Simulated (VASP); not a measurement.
**NbAu2: vibrations by perturbation theory with LDA**

The system is NbAu2.

```
Nb Au
1.0
     4.58861    0.00000    0.00000
    -2.29431    3.97386    0.00000
     0.00000    0.00000    2.71098
Nb Au
1 2
Direct
  0.00000 0.00000 0.00000
  0.33333 0.66667 0.50000
  0.66667 0.33333 0.50000
```

* Program: VASP 6.6.1
* Task: vibrations by perturbation theory
* Functional: LDA
* Potentials or basis: VASP PAW LDA potentials, release 64 (Nb_sv, Au)
* Cutoff: 520 eV
* k mesh: 12 × 12 × 16
* Occupations: fermi-dirac, width 0.15 eV
* Spin: no spin polarisation
* Dipole correction: no
* Further INCAR settings: ALGO = Normal; EDIFF = 1e-08; NBANDS = 24; IBRION = 8; NSW = 1

```yaml
Highest_phonon_frequency_at_Γ: 182 cm⁻¹
```

Phonon frequencies in cm⁻¹ (negative: imaginary):
```
              q point                   frequencies
(0.000, 0.000, 0.000)  0 0 0 58 115 158 158 182 182
```

Wall time 45 min on 1 thread of Oxide Virtual Turin-like Processor (shared host), peak memory 1.5 GiB.
